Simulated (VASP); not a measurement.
## CsI: single point with r2SCAN

Crystal: CsI.

```xyz
4
Lattice="5.3636 0.0000 0.0000 -2.6818 4.6450 0.0000 0.0000 0.0000 9.4548" Properties=species:S:1:pos:R:3 pbc="T T T"
Cs    0.0000    0.0000    0.0000
Cs    0.0000    0.0000    4.7274
I     0.0000    3.0967    2.3637
I     2.6818    1.5483    7.0911
```

* Program: VASP 6.6.1
* Task: single point
* Functional: r2SCAN
* Potentials or basis: VASP PAW PBE potentials, release 64 (Cs_sv, I)
* Cutoff: 550 eV
* k mesh: 6 × 6 × 4
* Occupations: fermi-dirac, width 0.02 eV
* Spin: no spin polarisation
* Dipole correction: no
* Further INCAR settings: ALGO = Normal; EDIFF = 1e-06; NBANDS = 24

```
Pressure               : 0.0 GPa
Band gap on the k mesh : 4.42 eV
```

Levels at points of the mesh, in eV from the valence-band top:
```
           k point  band 14  band 15  band 16  band 17  band 18  band 19
(0.00, 0.00, 0.00)    -0.10     0.00     0.00     4.42     5.31     6.26
(0.50, 0.00, 0.00)    -0.32    -0.22    -0.10     5.03     5.94     6.53
(0.00, 0.00, 0.50)    -0.14    -0.14    -0.14     5.42     5.42     6.02
(0.50, 0.00, 0.50)    -0.32    -0.22    -0.22     5.57     5.57     6.41
```

Run time: 6.3 min on 1 thread of AMD EPYC 9R45 96-Core Processor (Zen 5), on a shared host, peak memory 0.41 GiB.

Caveat: the PAW data sets were made with another functional, which shifts forces and pressure a little; spin-orbit coupling is left out, which moves the levels of the heavy elements. A k mesh can miss the band edges.
